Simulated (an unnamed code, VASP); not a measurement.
# Re: VASP beside the unnamed code

File INCAR:

```
SYSTEM = Re
ALGO = Normal ; EDIFF = 1E-6
ENCUT = 560 ; GGA_COMPAT = .FALSE.
ISIF = 2 ; ISMEAR = 0
LASPH = .TRUE. ; LCHARG = .TRUE.
LELF = .TRUE. ; LREAL = .FALSE.
LVHAR = .TRUE. ; LWAVE = .FALSE.
NBANDS = 22 ; NELM = 120
PREC = Accurate ; SIGMA = 0.15
```

The input KPOINTS:

```
k-points
0
G
  21 21 12
  0 0 0
```

POSCAR

```
Re
1.0
    2.6823762872      0.0000000000      0.0000000000
   -1.3411881436      2.4666971004      0.0000000000
    0.0000000000      0.0000000000      4.4735766300
Re
2
Direct
    0.3333333333      0.6666666667      0.2500000000
    0.6666666667      0.3333333333      0.7500000000
```

Input for the unnamed code:

```yaml
crystal:
  lattice:
    - [2.6823762872, 0.0, 0.0]
    - [-1.3411881436, 2.4666971004, 0.0]
    - [0.0, 0.0, 4.47357663]
  atoms:
    - { symbol: Re, position: [0.3333333333, 0.6666666667, 0.25] }
    - { symbol: Re, position: [0.6666666667, 0.3333333333, 0.75] }
basis:
  ecutwfc: 420
kpoints:
  mp_grid: { grid: [21, 21, 12] }
hamiltonian:
  xc: lda
scf:
  occupations: { method: gaussian, width: 0.15 }
output:
  forces: true
  stress: true
  eigenvalues: true
```

Change from the starting cell: strain -0.0300 x Voigt [1, -1, 0, 0, 0, 0], atoms carried along.

Alike in both runs: task single point; functional LDA; k mesh 21 × 21 × 12; occupations gaussian, width 0.15 eV; no spin polarisation.

|  | VASP | unnamed code |
| --- | --- | --- |
| version | VASP 6.6.1 | unnamed code |
| potentials or method | VASP PAW LDA potentials, release 64 (Re_sv_GW) | scalar-relativistic, plane waves, PAW |
| plane-wave cutoff (eV) | 560 | 420 |
| valence electrons in the cell | 30 | 30 |

|  | VASP | unnamed code | unnamed code less VASP |
| --- | --- | --- | --- |
| gap on the k mesh at the Fermi level (eV) | none | none | - |
| pressure (GPa) | -11.3 | -11.2 | +0.11 |
| traceless stress, the component that is largest in VASP (GPa) | 11.94 | 11.85 | -0.097 |
| rms of the force components (eV/Å) | 0.105 | 0.103 | -0.0026 |

LDA's correlation is that of Perdew and Zunger in VASP and of Perdew and Wang (1992) in the unnamed code. Atom by atom the forces differ by 0.003 eV/Å (rms over components). A gap of «none» marks a metal or a gap that the smearing closes.

Neither program's run includes spin-orbit coupling.
